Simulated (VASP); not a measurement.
# MgSnO2 (P4mm) in VASP: further runs

The runs below take MgSnO2 through single point, with PBE.

All numbers are computed with VASP 6.6.1; they aren't measurements. Logs are shortened: lines on timing, memory, paths and dates and some standing lists are left out, and cuts for length are marked.

### 1 The cell of the first run

Symmetry: P4mm, No. 99, tetragonal system. Conventional cell: a = 3.900 Å, b = 3.900 Å, c = 5.276 Å, α = 90.00°, β = 90.00°, γ = 90.00°. Within 2.7 Å of Mg (site symmetry 4mm) lie 4 O at 2.01 Å. Within 3.0 Å of Sn (site symmetry 4mm) lie 4 O at 2.24 Å. O (site symmetry 2mm) has 2 Mg at 2.01 Å and 2 Sn at 2.24 Å and 4 O at 2.76 Å within 2.8 Å. Within 2.8 Å of O (site symmetry 2mm) lie 2 Mg at 2.01 Å and 2 Sn at 2.24 Å and 4 O at 2.76 Å.

### 2 Single point, PBE

File INCAR:

```
  PREC = Accurate
  ENCUT = 520
  EDIFF = 1E-6
  ISMEAR = 0
  SIGMA = 0.1
  LREAL = False
  LASPH = True
  NELM = 60
  ALGO = Normal
  ISIF = 2
  LWAVE = False
  LCHARG = False
  GGA = PE
  NBANDS = 38
```

File KPOINTS:

```
Automatic mesh
0
Gamma
  4 4 2
```

File POSCAR:

```
MgSnO2
1.0
    0.0000000000      3.9001190015      0.0000000000
    0.0000000000      0.0000000000      5.2764867646
    7.8002380030      0.0000000000      0.0000000000
Mg Sn O
2 2 4
Direct
    0.5000000000      0.9009202067      0.2500000000
    0.5000000000      0.9009202067      0.7500000000
    0.0000000000      0.1980195197      0.0000000000
    0.0000000000      0.1980195197      0.5000000000
    0.5000000000      0.9905301368      0.0000000000
    0.5000000000      0.9905301368      0.5000000000
    0.0000000000      0.9905301368      0.2500000000
    0.0000000000      0.9905301368      0.7500000000
```

Potentials or basis: VASP PAW PBE potentials, release 64 (Mg, Sn_d, O).

The run is started by

```sh
$ cat potpaw_PBE.64/Mg/POTCAR potpaw_PBE.64/Sn_d/POTCAR potpaw_PBE.64/O/POTCAR > POTCAR
$ mpirun -np 1 vasp_std > vasp.out
```

OUTCAR:

```text
PREC = Accurate
   ENCUT = 520
   EDIFF = 1E-6
   ISMEAR = 0
   LREAL = False
   LASPH = True
   NELM = 60
   ISIF = 2
   GGA = PE

 ion  position               nearest neighbor table
   1  0.500  0.901  0.250-   5 2.01   6 2.01   7 2.01   7 2.01   3 3.17   3 3.17   4 3.17   4 3.17

   2  0.500  0.901  0.750-   5 2.01   6 2.01   8 2.01   8 2.01   3 3.17   3 3.17   4 3.17   4 3.17

   3  0.000  0.198  0.000-   5 2.24   7 2.24   8 2.24   5 2.24   1 3.17   1 3.17   2 3.17   2 3.17

   4  0.000  0.198  0.500-   6 2.24   7 2.24   8 2.24   6 2.24   1 3.17   1 3.17   2 3.17   2 3.17

   5  0.500  0.991  0.000-   1 2.01   2 2.01   3 2.24   3 2.24
   6  0.500  0.991  0.500-   1 2.01   2 2.01   4 2.24   4 2.24
   7  0.000  0.991  0.250-   1 2.01   1 2.01   4 2.24   3 2.24
   8  0.000  0.991  0.750-   2 2.01   2 2.01   4 2.24   3 2.24

  LATTYP: Found a simple orthorhombic cell.
 ALAT       =     3.9001190015
 B/A-ratio  =     1.3529040428
 C/A-ratio  =     2.0000000000

  Lattice vectors:

 A1 = (   0.0000000000,   3.9001190015,   0.0000000000)
 A2 = (   0.0000000000,   0.0000000000,   5.2764867646)
 A3 = (   7.8002380030,   0.0000000000,   0.0000000000)

Analysis of symmetry for initial positions (statically):
=====================================================================
 Subroutine PRICEL returns following result:

  LATTYP: Found a simple tetragonal cell.
 ALAT       =     3.9001190015
 C/A-ratio  =     1.3529040428

  Lattice vectors:

 A1 = (   0.0000000000,  -3.9001190015,   0.0000000000)
 A2 = (   3.9001190015,   0.0000000000,   0.0000000000)
 A3 = (   0.0000000000,   0.0000000000,   5.2764867646)

   2 primitive cells build up your supercell.

 Routine SETGRP: Setting up the symmetry group for a
 simple orthorhombic supercell.

 Subroutine GETGRP returns: Found  4 space group operations
 (whereof  4 operations were pure point group operations)
 out of a pool of  8 trial point group operations.

The static configuration has the point symmetry C_2v.

Analysis of symmetry for dynamics (positions and initial velocities):
=====================================================================
 Subroutine PRICEL returns following result:

  LATTYP: Found a simple tetragonal cell.
 ALAT       =     3.9001190015
 C/A-ratio  =     1.3529040428

  Lattice vectors:

 A1 = (   0.0000000000,  -3.9001190015,   0.0000000000)
 A2 = (   3.9001190015,   0.0000000000,   0.0000000000)
 A3 = (   0.0000000000,   0.0000000000,   5.2764867646)

   2 primitive cells build up your supercell.

 Routine SETGRP: Setting up the symmetry group for a
 simple orthorhombic supercell.

 Subroutine GETGRP returns: Found  4 space group operations
 (whereof  4 operations were pure point group operations)
 out of a pool of  8 trial point group operations.

The dynamic configuration has the point symmetry C_2v.

 Subroutine INISYM returns: Found  4 space group operations
 (whereof  4 operations are pure point group operations),
 and found     2 'primitive' translations

----------------------------------------------------------------------------------------

                                     Primitive cell

  volume of cell :      80.2603

  direct lattice vectors                    reciprocal lattice vectors
     0.000000000 -3.900119001  0.000000000     0.000000000 -0.256402433  0.000000000
     3.900119001  0.000000000  0.000000000     0.256402433  0.000000000  0.000000000
     0.000000000  0.000000000  5.276486765     0.000000000  0.000000000  0.189520043

  length of vectors
     3.900119001  3.900119001  5.276486765     0.256402433  0.256402433  0.189520043

  position of ions in fractional coordinates (direct lattice)
     0.500000000  0.500000000  0.900920207
     0.000000000  0.000000000  0.198019520
     0.500000000  0.000000000  0.990530137
     0.000000000  0.500000000  0.990530137

  ion indices of the primitive-cell ions
   primitive index   ion index
                 1           1
                 2           3
                 3           5
                 4           7

----------------------------------------------------------------------------------------

 KPOINTS: Automatic mesh

Automatic generation of k-mesh.
 Grid dimensions read from file:
 generate k-points for:    4    4    2

 Generating k-lattice:

  Cartesian coordinates                     Fractional coordinates (reciprocal lattice)
     0.000000000  0.064100608  0.000000000     0.250000000  0.000000000  0.000000000
     0.000000000  0.000000000  0.047380011     0.000000000  0.250000000  0.000000000
     0.064100608  0.000000000  0.000000000     0.000000000  0.000000000  0.500000000

  Length of vectors
     0.064100608  0.047380011  0.064100608

  Shift w.r.t. Gamma in fractional coordinates (k-lattice)
     0.000000000  0.000000000  0.000000000

 Subroutine IBZKPT returns following result:
 ===========================================

 Found     18 irreducible k-points:

 Following reciprocal coordinates:
            Coordinates               Weight
  0.000000  0.000000  0.000000      1.000000
  0.250000  0.000000  0.000000      2.000000
  0.500000  0.000000  0.000000      1.000000
  0.000000  0.250000  0.000000      2.000000
  0.250000  0.250000  0.000000      4.000000
  0.500000  0.250000  0.000000      2.000000
[... 10 lines left out ...]
  0.250000  0.500000  0.500000      2.000000
  0.500000  0.500000  0.500000      1.000000
   k-points           NKPTS =     18   k-points in BZ     NKDIM =     18   number of bands    NBANDS=     38
   number of dos      NEDOS =    301   number of ions     NIONS =      8
   total plane-waves  NPLWV =  72000
   dimension x,y,z NGX =    30 NGY =   40 NGZ =   60
   dimension x,y,z NGXF=    60 NGYF=   80 NGZF=  120
   ions per type =               2   2   4
   NGX,Y,Z   is equivalent  to a cutoff of  12.79, 12.60, 12.79 a.u.
   NGXF,Y,Z  is equivalent  to a cutoff of  25.58, 25.21, 25.58 a.u.
 SYSTEM =  unknown system
   PREC   = accura    normal or accurate (medium, high low for compatibility)
   ISTART =      0    job   : 0-new  1-cont  2-samecut
   ICHARG =      2    charge: 1-file 2-atom 10-const
   ISPIN  =      1    spin polarized calculation?
   LNONCOLLINEAR =      F non collinear calculations
   LSORBIT =      F    spin-orbit coupling
   LASPH  =      T    aspherical Exc in radial PAW
   ENCUT  =  520.0 eV  38.22 Ry    6.18 a.u.   7.25  9.81 14.50*2*pi/ulx,y,z
   NELM   =     60;   NELMIN=  2; NELMDL= -5     # of ELM steps
   EDIFF  = 0.1E-05   stopping-criterion for ELM
   LREAL  =      F    real-space projection
   EDIFFG = 0.1E-04   stopping-criterion for IOM
   NSW    =      0    number of steps for IOM
   IBRION =     -1    ionic relax: 0-MD 1-quasi-New 2-CG
   NFREE  =      0    steps in history (QN), initial steepest desc. (CG)
   ISIF   =      2    stress and relaxation
   ISYM   =      2    0-nonsym 1-usesym 2-fastsym
   POTIM  = 0.5000    time-step for ionic-motion
   TEBEG  =    0.0;   TEEND  =   0.0 temperature during run
   PSTRESS=    0.0 pullay stress
   NELECT =      56.0000    total number of electrons
   NUPDOWN=      -1.0000    fix difference up-down
   EMIN   =  10.00;   EMAX   =-10.00  energy-range for DOS
   EFERMI =   0.00;   METHOD = LEGACY
   ISMEAR =     0;   SIGMA  =   0.10  broadening in eV -4-tet -1-fermi 0-gaus
   EFERMI_NEDOS =   21; number of points for ismear=-14 and -15
   IALGO  =     38    algorithm
   IMIX   =      4    mixing-type and parameters
     AMIX     =   0.40;   BMIX     =  1.00
     AMIX_MAG =   1.60;   BMIX_MAG =  1.00
  volume/ion in A,a.u.               =      20.07       135.41
  Fermi-wavevector in a.u.,A,eV,Ry     =   1.152464  2.177841 18.070890  1.328173
  Thomas-Fermi vector in A             =   2.289115
   LORBIT       =      0    0 simple, 1 ext, 2 COOP (PROOUT), +10 PAW based schemes
   GGA     = PE    functional components
   LHFCALC =     F    Hartree Fock is set to
   AEXX    =    0.0000 exact exchange contribution
   IVDW    =     0    specifies the selected vdW correction
   LEPSILON=     F    determine dielectric tensor
   LRPA    =     F    only Hartree local field effects (RPA)
 non-spin polarized calculation
 Gauss-broadening in eV      SIGMA  =   0.10
  energy-cutoff  :      520.00
  volume of cell :      160.52
 maximum number of plane-waves:      4348
 NGX is ok and might be reduce to    30
   NGX = 15   NGY = 19   NGZ = 29

 number of electron      55.9999988 magnetization

 Free energy of the ion-electron system (eV)
  ---------------------------------------------------
  ext. energy  EPLUGINS =         0.00000000
  ---------------------------------------------------
  free energy    TOTEN  =       -44.67776065 eV

  energy without entropy =      -44.67776065  energy(sigma->0) =      -44.67776065

 E-fermi :   2.6923     XC(G=0):  -8.2769

 val. band max:        2.2655098828   @ k =   0.5000   0.5000   0.0000
 cond. band min:       3.9426879970   @ k =   0.0000   0.5000   0.0000
 fundamental gap:      1.6771781142
 Fermi energy:         2.6922505325

 k-point     1 :       0.0000    0.0000    0.0000
  band No.  band energies     occupation
      1     -18.1908      2.00000
      2     -18.0931      2.00000
      3     -18.0896      2.00000
      4     -17.9396      2.00000
      5     -17.9304      2.00000
      6     -17.9304      2.00000
[... 30 lines left out ...]
     37       9.4370      0.00000
     38       9.5040      0.00000

 k-point     2 :       0.2500    0.0000    0.0000
  band No.  band energies     occupation
      1     -18.1569      2.00000
      2     -18.0854      2.00000
      3     -18.0769      2.00000
      4     -18.0028      2.00000
      5     -17.9478      2.00000
      6     -17.9358      2.00000
[... 30 lines left out ...]
     37       9.5848      0.00000
     38      10.2771      0.00000
[... 613 lines left out ...]
     37      10.7569      0.00000
     38      10.7569      0.00000

 k-point    18 :       0.5000    0.5000    0.5000
  band No.  band energies     occupation
      1     -18.0866      2.00000
      2     -18.0866      2.00000
      3     -18.0774      2.00000
      4     -18.0774      2.00000
      5     -17.9478      2.00000
      6     -17.9478      2.00000
[... 30 lines left out ...]
     37       9.6706      0.00000
     38       9.6706      0.00000

------------------------ aborting loop because EDIFF is reached ----------------------------------------

  FORCE on cell =-STRESS in cart. coord.  units (eV):
  Direction    XX          YY          ZZ          XY          YZ          ZX
  --------------------------------------------------------------------------------------
  -------------------------------------------------------------------------------------
  Total       -0.0168172     -0.0169280      0.0440514      0.0000000      0.0000000      0.0000000
  in kB       -0.1678546     -0.1689603      0.4396835      0.0000000      0.0000000      0.0000000
  external PRESSURE =       0.0342895 kB  Pullay stress =       0.0000000 kB

 VOLUME and BASIS-vectors are now :
 -----------------------------------------------------------------------------
  energy-cutoff  :      520.00
  volume of cell :      160.52
      direct lattice vectors                 reciprocal lattice vectors
     0.000000000  3.900119001  0.000000000     0.000000000  0.256402433  0.000000000
     0.000000000  0.000000000  5.276486765     0.000000000  0.000000000  0.189520043
     7.800238003  0.000000000  0.000000000     0.128201216  0.000000000  0.000000000

 POSITION                                       TOTAL-FORCE (eV/Angst)
 -----------------------------------------------------------------------------------
      1.95006      1.95006      4.75369        -0.000000      0.000000      0.030727
      5.85018      1.95006      4.75369        -0.000000      0.000000      0.030727
      0.00000      0.00000      1.04485         0.000000      0.000000      0.059954
      3.90012      0.00000      1.04485         0.000000      0.000000      0.059954
      0.00000      1.95006      5.22652        -0.000000     -0.000000     -0.045335
      3.90012      1.95006      5.22652        -0.000000     -0.000000     -0.045335
      1.95006      0.00000      5.22652        -0.000000     -0.000000     -0.045347
      5.85018      0.00000      5.22652        -0.000000     -0.000000     -0.045347
 -----------------------------------------------------------------------------------
    total drift:                               -0.000000      0.000000      0.000256

  FREE ENERGIE OF THE ION-ELECTRON SYSTEM (eV)
  ---------------------------------------------------
  free  energy   TOTEN  =       -44.6777606532 eV

  energy  without entropy=      -44.6777606532  energy(sigma->0) =      -44.67776065
```

Wall time 3.6 min (1 thread of Intel Xeon 8259CL, shared host); peak memory 0.31 GiB.

Results:

| Property | Result |
| --- | --- |
| Free energy | -44.6778 eV |
| Pressure | 0.0 GPa |
| Largest force | 0.060 eV/Å |
| Band gap on the k mesh | 1.68 eV |

Forces in eV/Å, atoms in the order of the input:
```
Mg   0.000  0.000  0.031
Mg   0.000  0.000  0.031
Sn   0.000  0.000  0.060
Sn   0.000  0.000  0.060
O    0.000  0.000 -0.045
O    0.000  0.000 -0.045
O    0.000  0.000 -0.045
O    0.000  0.000 -0.045
```

Levels at points of the mesh, in eV from the valence-band top:
| k point | band 24 | band 25 | band 26 | band 27 | band 28 | band 29 | band 30 | band 31 | band 32 | band 33 |
| --- | --- | --- | --- | --- | --- | --- | --- | --- | --- | --- |
| (0.00, 0.00, 0.00) | -1.87 | -1.68 | -1.58 | -1.58 | -0.42 | 2.09 | 3.05 | 4.96 | 5.70 | 6.29 |
| (0.50, 0.00, 0.00) | -2.74 | -1.37 | -0.98 | -0.43 | -0.42 | 2.09 | 3.43 | 3.43 | 4.94 | 5.70 |
| (0.00, 0.50, 0.00) | -1.71 | -1.58 | -1.58 | -0.64 | 0.00 | 1.68 | 2.95 | 4.91 | 5.28 | 5.31 |
| (0.50, 0.50, 0.00) | -2.94 | -1.37 | -0.98 | -0.83 | 0.00 | 2.95 | 3.99 | 4.40 | 4.40 | 4.91 |
| (0.00, 0.00, 0.50) | -2.07 | -2.02 | -2.02 | -1.02 | -1.02 | 3.28 | 3.28 | 4.68 | 4.68 | 6.14 |
| (0.50, 0.00, 0.50) | -1.91 | -1.72 | -1.72 | -0.41 | -0.41 | 2.53 | 2.53 | 4.64 | 4.64 | 6.10 |
| (0.00, 0.50, 0.50) | -2.10 | -2.07 | -2.07 | -0.18 | -0.18 | 2.83 | 2.83 | 4.01 | 4.01 | 5.94 |
| (0.50, 0.50, 0.50) | -1.90 | -1.71 | -1.71 | -0.33 | -0.33 | 3.22 | 3.22 | 5.28 | 5.28 | 5.36 |

Caveat: spin-orbit coupling is left out, which moves the levels of the heavy elements. A k mesh can miss the band edges.

### 3 Single point, PBE

File INCAR:

```
PREC = Accurate ; ENCUT = 600
EDIFF = 1E-6 ; ISMEAR = 0
SIGMA = 0.1 ; LREAL = F
LASPH = T ; NELM = 120
ALGO = Normal ; ISIF = 2
LWAVE = F ; LCHARG = F
GGA = PE ; NBANDS = 22
GGA_COMPAT = F
```

File KPOINTS:

```
regular mesh
0
Gamma
  4 4 4
```

File POSCAR:

```
MgSnO2
1.0
    3.8949716113      0.0000000000      0.0000000000
    0.0000000000      3.8949716113      0.0000000000
    0.0000000000      0.0000000000      4.9490478903
Mg Sn O
1 1 2
Direct
    0.5000000000      0.5000000000      0.8910556004
    0.0000000000      0.0000000000      0.2094915118
    0.0000000000      0.5000000000      0.9897264439
    0.5000000000      0.0000000000      0.9897264439
```

Potentials or basis: VASP PAW PBE potentials, release 64 (Mg, Sn_d, O).

The run is started by

```sh
$ cat potpaw_PBE.64/Mg/POTCAR potpaw_PBE.64/Sn_d/POTCAR potpaw_PBE.64/O/POTCAR > POTCAR
$ mpirun -np 1 vasp_std > vasp.out
```

It took 57 s on 1 thread of Intel Xeon 8481C, shared host; peak memory 0.21 GiB.

The run converged. Its results:

```
Free energy            : -22.3339 eV
Pressure               : 0.3 GPa
Largest force          : 0.069 eV/Å
Band gap on the k mesh : 1.63 eV (least direct gap 2.13 eV)
```

Forces in eV/Å, atoms in the order of the input:
```
Mg   0.000  0.000  0.031
Sn   0.000  0.000  0.069
O    0.000  0.000 -0.050
O    0.000  0.000 -0.050
```

Stress tensor (GPa, compression positive):
```
0.10 0.00 0.00
0.00 0.10 0.00
0.00 0.00 0.56
```

Levels at points of the mesh, in eV from the valence-band top:
```csv
k point,band 11,band 12,band 13,band 14,band 15,band 16,band 17,band 18
"(0.00, 0.00, 0.00)",-2.13,-1.76,-1.67,-1.67,3.06,5.30,6.45,6.45
"(0.50, 0.00, 0.00)",-3.07,-3.04,-2.78,-0.56,1.83,5.81,6.72,7.16
"(0.50, 0.50, 0.00)",-2.98,-1.44,-1.07,-0.41,3.19,3.19,4.63,6.72
"(0.00, 0.00, 0.50)",-1.82,-1.67,-1.67,-0.50,1.63,5.61,5.78,5.78
"(0.50, 0.00, 0.50)",-3.33,-3.20,-3.03,0.00,2.82,4.91,5.66,6.85
"(0.50, 0.50, 0.50)",-3.21,-1.44,-1.07,-1.01,3.63,4.45,4.45,7.12
```

Caveat: spin-orbit coupling is left out, which moves the levels of the heavy elements. A k mesh can miss the band edges.
